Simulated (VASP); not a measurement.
RaBr2, 3 atoms in the cell. It takes space group P-3m1 (No. 164, trigonal). The conventional cell has a = 5.135 Å, b = 5.135 Å, c = 7.815 Å, α = 90.00°, β = 90.00°, γ = 120.00°. Ra (site symmetry -3m) has 6 Br at 3.34 Å within 4.4 Å. Br (site symmetry 3m) has 3 Ra at 3.34 Å and 3 Br at 4.28 Å within 4.4 Å. 

- Program: VASP 6.6.1
- Task: single point
- Functional: PBE
- Potentials or basis: VASP PAW PBE potentials, release 64 (Ra_sv, Br)
- Cutoff: 520 eV
- k mesh: 6 × 6 × 4
- Occupations: gaussian, width 0.05 eV
- Spin: no spin polarisation
- Dipole correction: no
- Further INCAR settings: ALGO = Fast; EDIFF = 1e-06; NBANDS = 19

Potentials or basis: VASP PAW PBE potentials, release 64 (Ra_sv, Br).

The run is started by

```sh
$ cat potpaw_PBE.64/Ra_sv/POTCAR potpaw_PBE.64/Br/POTCAR > POTCAR
$ mpirun -np 1 vasp_std > vasp.out
```

Hardware: 1 thread of Intel(R) Xeon(R) 6975P-C (Granite Rapids), with other jobs on the host.

Problem. How long does it take, and how much memory?

Solution. Wall time 62 s on 1 thread of Intel(R) Xeon(R) 6975P-C (Granite Rapids), with other jobs on the host, peak memory 0.36 GiB. Counts: scf iterations 15, k points 24.
